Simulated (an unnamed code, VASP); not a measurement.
**Two plane-wave programs on Ta2N**

```
Ta N
1.0
     5.12827    0.00000    0.00000
    -2.56414    4.44121    0.00000
     0.00000    0.00000    5.07699
Ta N
6 3
Cartesian
  1.6488 2.8558 3.8210
  -0.9153 1.5854 3.8210
  1.8307 0.0000 3.8210
  0.9153 1.5854 1.2560
  -1.6488 2.8558 1.2560
  3.2976 0.0000 1.2560
  2.5641 1.4804 2.5385
  0.0000 2.9608 2.5385
  0.0000 0.0000 0.0000
```

Alike in both runs: task single point; functional LDA; k mesh 9 × 9 × 8; occupations gaussian, width 0.15 eV; no spin polarisation.

```csv
,VASP,unnamed code
version,VASP 6.6.1,unnamed code
potentials or method,"VASP PAW LDA potentials, release 64 (Ta_pv, N), cutoff 520 eV","scalar-relativistic, plane waves, PAW"
valence electrons in the cell,81,93
```

```csv
,VASP,unnamed code,unnamed code less VASP
gap on the k mesh at the Fermi level (eV),none,none,-
pressure (GPa),5.8,4.1,-1.63
"traceless stress, the component that is largest in VASP (GPa)",-10.33,-10.32,+0.011
rms of the force components (eV/Å),1.617,1.602,-0.0144
```

LDA's correlation is that of Perdew and Zunger in VASP and of Perdew and Wang (1992) in the unnamed code. Atom by atom the forces differ by 0.018 eV/Å (rms over components). A gap of «none» marks a metal or a gap that the smearing closes. VASP's potentials hold 81 valence electrons a cell and the unnamed code's 93, so a difference there can come from the potentials and not from the codes.

Neither program's run includes spin-orbit coupling.

Time and hardware:

- unnamed code: 7.8 s of wall time on 4 threads of an AMD EPYC 7R43 (Zen 3), started by `dft run input.yaml --threads 4 --pin off --max-ram 8192MiB --backend cpu --events-out ev --progress --plain --runs-dir out`.

Each run was timed once on a host shared with other jobs, which can slow it. A run may also have computed things that aren't shown. The unnamed code was a development build. These times show the scale of the cost.
